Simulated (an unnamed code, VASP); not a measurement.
# InAs: VASP beside the unnamed code

File INCAR:

```
SYSTEM = InAs
PREC = Accurate
ENCUT = 500
EDIFF = 1E-6
ISMEAR = 0
SIGMA = 0.15
LREAL = .FALSE.
LASPH = .TRUE.
NELM = 120
ALGO = Normal
ISIF = 2
LWAVE = .FALSE.
LCHARG = .FALSE.
GGA = PE
NBANDS = 26
GGA_COMPAT = .FALSE.
```

The input KPOINTS:

```
regular mesh
0
G
  10 10 8
  0 0 0
```

POSCAR

```
InAs
1.0
    0.0000000000     -3.0934008791     -3.0934008791
    0.0000000000      3.0934008791     -3.0934008791
    6.1868017581      0.0000000000      0.0000000000
In As
2 2
Direct
    0.4886572510      0.5078528745      0.5000000000
   -0.0078528745      0.0113427490      0.0000000000
    0.0181030530      0.4818969470      0.2500000000
    0.5113144081     -0.0113144081      0.7500000000
```

Input for the unnamed code:

```yaml
crystal:
  lattice:
    - [0.0, -3.0934008791, -3.0934008791]
    - [0.0, 3.0934008791, -3.0934008791]
    - [6.1868017581, 0.0, 0.0]
  atoms:
    - { symbol: In, position: [0.488657251, 0.5078528745, 0.5] }
    - { symbol: In, position: [-0.0078528745, 0.011342749, 0.0] }
    - { symbol: As, position: [0.018103053, 0.481896947, 0.25] }
    - { symbol: As, position: [0.5113144081, -0.0113144081, 0.75] }
basis:
  ecutwfc: 420
kpoints:
  mp_grid: { grid: [10, 10, 8] }
hamiltonian:
  xc: pbe
  pseudopotentials: { kind: paw, paw: { folder: soft_1 } }
scf:
  occupations: { method: gaussian, width: 0.15 }
output:
  forces: true
  stress: true
  eigenvalues: true
  write_density: true
  write_potential: true
  elf: true
  volumetric_format: npy
```

Change from the starting cell: mode 9 frozen in at -0.021 Å and mode 12 at -0.091 Å (largest displacements).

Alike in both runs: task single point; functional PBE; k mesh 10 × 10 × 8; occupations gaussian, width 0.15 eV; no spin polarisation.

|  | VASP | unnamed code |
| --- | --- | --- |
| version | VASP 6.6.1 | unnamed code |
| potentials or method | VASP PAW PBE potentials, release 64 (In_d, As) | scalar-relativistic, plane waves, PAW |
| plane-wave cutoff (eV) | 500 | 420 |
| valence electrons in the cell | 36 | 56 |

The unnamed code gave:

| Item | Value |
| --- | --- |
| gap on the k mesh at the Fermi level (eV) | none |
| pressure (GPa) | 0.4 |
| traceless stress, the component that is largest in VASP (GPa) | -2.62 |
| rms of the force components (eV/Å) | 0.581 |

Question: Estimate VASP's values.

Answer: gap on the k mesh at the Fermi level (eV): none; pressure (GPa): 0.5; traceless stress, the component that is largest in VASP (GPa): -2.63; rms of the force components (eV/Å): 0.583.

Atom by atom the forces differ by 0.002 eV/Å (rms over components). A gap of «none» marks a metal or a gap that the smearing closes. The functional is the same, so the differences come from potentials, cutoffs and numerics. VASP's potentials hold 36 valence electrons a cell and the unnamed code's 56, so a difference there can come from the potentials and not from the codes.

Run times:

|  | VASP | unnamed code |
| --- | --- | --- |
| wall time | not given | 113 s |
| run on | 1 core | 2 threads |
| processor | virtual AMD Turin | Arm Neoverse N1 |
| launch command | `mpirun -np 1 vasp_std > vasp.out` | `dft run input.yaml --threads 2 --pin off --max-ram 4096MiB --backend cpu --events-out ev --progress --plain --runs-dir out` |

Each time is that of a single run on a host shared with other jobs, which can slow it. A time includes anything else that the run computed. The unnamed code was a development build. These times show the scale of the cost.
